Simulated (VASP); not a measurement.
Input of a VASP 6.6.1 run:

Contents of POSCAR:

```
SnSO
1.0
    3.4444061748      0.0000000000      0.0000000000
   -1.7222030874      2.9829432484      0.0000000000
    0.0000000000      0.0000000000     29.1107887816
Sn O S
1 1 1
Direct
    0.0000000000      0.0000000000      0.3160443340
    0.3333333333      0.6666666667      0.3474248280
    0.6666666667      0.3333333333      0.2640220236
```

File INCAR.step1:

```
SYSTEM = SnSO
PREC = Accurate ; ENCUT = 520
ISMEAR = 0 ; SIGMA = 0.01
LREAL = .False. ; LASPH = .True.
NELM = 80 ; LDIPOL = .True.
IDIPOL = 3 ; DIPOL = 0.5 0.5 0.309
NBANDS = 20 ; GGA = PE
ALGO = Normal ; EDIFF = 1E-4
LWAVE = .True. ; LCHARG = .False.
```

Contents of INCAR.step2:

```
SYSTEM = SnSO
PREC = Accurate ; ENCUT = 520
EDIFF = 1E-7 ; ISMEAR = 0
SIGMA = 0.01 ; LREAL = .False.
LASPH = .True. ; NELM = 80
ALGO = Normal ; ISIF = 2
LWAVE = .False. ; LCHARG = .False.
LDIPOL = .True. ; IDIPOL = 3
DIPOL = 0.5 0.5 0.309 ; METAGGA = R2SCAN
LMIXTAU = .True. ; NBANDS = 20
ISTART = 1
```

File KPOINTS:

```
Automatic mesh
0
Gamma
  12 12 1
  0 0 0
```

Potentials or basis: VASP PAW PBE potentials, release 64 (Sn_d, O, S).

Command:

```console
$ cat potpaw_PBE.64/Sn_d/POTCAR potpaw_PBE.64/O/POTCAR potpaw_PBE.64/S/POTCAR > POTCAR
$ cp INCAR.step1 INCAR
$ mpirun -np 1 vasp_std > vasp.out
$ cp INCAR.step2 INCAR
$ mpirun -np 1 vasp_std > vasp.out
```

Problem. Predict the band gap on the k mesh.

Solution. 1.28 eV.

Problem. Predict the largest force.

Solution. 0.088 eV/Å.

Forces in eV/Å, atoms in the order of the input:
```
Sn   0.000  0.000 -0.088
O    0.000  0.000  0.078
S    0.000  0.000  0.010
```

Caveat: the cell differs from its parent crystal (strain +0.5%); the PAW data sets were made with another functional, which shifts forces and pressure a little; spin-orbit coupling is left out, which moves the levels of the heavy elements.

Time and hardware: the r2SCAN single point behind this (3 atoms in its input) took 9 min of wall time on one MPI rank of Intel Xeon 6975P-C (Granite Rapids). The host was shared with other jobs, which can slow a run.
